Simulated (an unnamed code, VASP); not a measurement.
One calculation of Ge, two programs

INCAR

```
SYSTEM = Ge
PREC = Accurate
ENCUT = 410
EDIFF = 1E-6
ISMEAR = 0
SIGMA = 0.04
LREAL = .False.
LASPH = .True.
NELM = 120
ALGO = Normal
ISIF = 2
LWAVE = .False.
LCHARG = .True.
LDIPOL = .True.
IDIPOL = 3
DIPOL = 0.5 0.5 0.621
GGA = RE
IVDW = 12
LELF = .True.
LVHAR = .True.
LVACPOTAV = .True.
NBANDS = 51
GGA_COMPAT = .False.
NELMDL = -8
```

KPOINTS

```
Automatic mesh
0
Gamma
  6 6 1
  0 0 0
```

POSCAR

```
Ge
1.0
    0.0000000000      6.9724141254      0.0000000000
   -6.0382877583     -3.4862070627      0.0000000000
    0.0000000000      0.0000000000     21.6548790199
Ge
6
Direct
    0.4761905185      0.0952381481      0.5987041103
    0.1428571852      0.4285714815      0.5953052041
    0.8095238519      0.7619048148      0.6066294559
    0.1478436519      0.7609294813      0.6408432872
    0.8104991853      0.1011999483      0.6408432872
    0.4702287183      0.4235850148      0.6408432872
```

Input for the unnamed code:

```yaml
crystal:
  lattice:
    - [0.0, 6.9724141254, 0.0]
    - [-6.0382877583, -3.4862070627, 0.0]
    - [0.0, 0.0, 21.6548790199]
  atoms:
    - { symbol: Ge, position: [0.4761905185, 0.0952381481, 0.5987041103] }
    - { symbol: Ge, position: [0.1428571852, 0.4285714815, 0.5953052041] }
    - { symbol: Ge, position: [0.8095238519, 0.7619048148, 0.6066294559] }
    - { symbol: Ge, position: [0.1478436519, 0.7609294813, 0.6408432872] }
    - { symbol: Ge, position: [0.8104991853, 0.1011999483, 0.6408432872] }
    - { symbol: Ge, position: [0.4702287183, 0.4235850148, 0.6408432872] }
basis:
  ecutwfc: 420
kpoints:
  mp_grid: { grid: [6, 6, 1] }
hamiltonian:
  xc: revpbe
  dispersion: d3bj
  pseudopotentials: { kind: paw, paw: { folder: soft_1 } }
scf:
  occupations: { method: gaussian, width: 0.04 }
  n_extra_bands: 8
  max_iter: 160
output:
  forces: true
  eigenvalues: true
  write_density: true
  write_potential: true
  elf: true
  volumetric_format: npy
efield:
  axis: 3
  dipole_correction: true
```

Alike in both runs: task single point; functional revPBE; dispersion D3(BJ); k mesh 6 × 6 × 1; occupations gaussian, width 0.04 eV; no spin polarisation.

|  | VASP | unnamed code |
| --- | --- | --- |
| version | VASP 6.6.1 | unnamed code |
| potentials or method | VASP PAW PBE potentials, release 64 (Ge_d) | scalar-relativistic, plane waves, PAW |
| plane-wave cutoff (eV) | 410 | 420 |
| valence electrons in the cell | 84 | 84 |

```tsv
	VASP	unnamed code	unnamed code less VASP
gap on the k mesh at the Fermi level (eV)	0.13	0.13	+0.004
least direct gap on the mesh (eV)	0.13	0.13	+0.004
rms of the force components (eV/Å)	0.415	0.412	-0.0029
```

VASP's potentials were made for PBE, not for revPBE. Atom by atom the forces differ by 0.003 eV/Å (rms over components). The unnamed code's warnings: xc potential rough in thin density.

Run times:

- unnamed code: 17 s of wall time on 2 threads of an AMD EPYC 7R13 (Zen 3), started by `dft run input.yaml --threads 2 --pin off --max-ram 20480MiB --backend cpu --events-out ev --progress --plain --runs-dir out`.

Each time is that of a single run on a shared host, so it is rough. A time includes anything else that the run computed. The unnamed code was a development build.
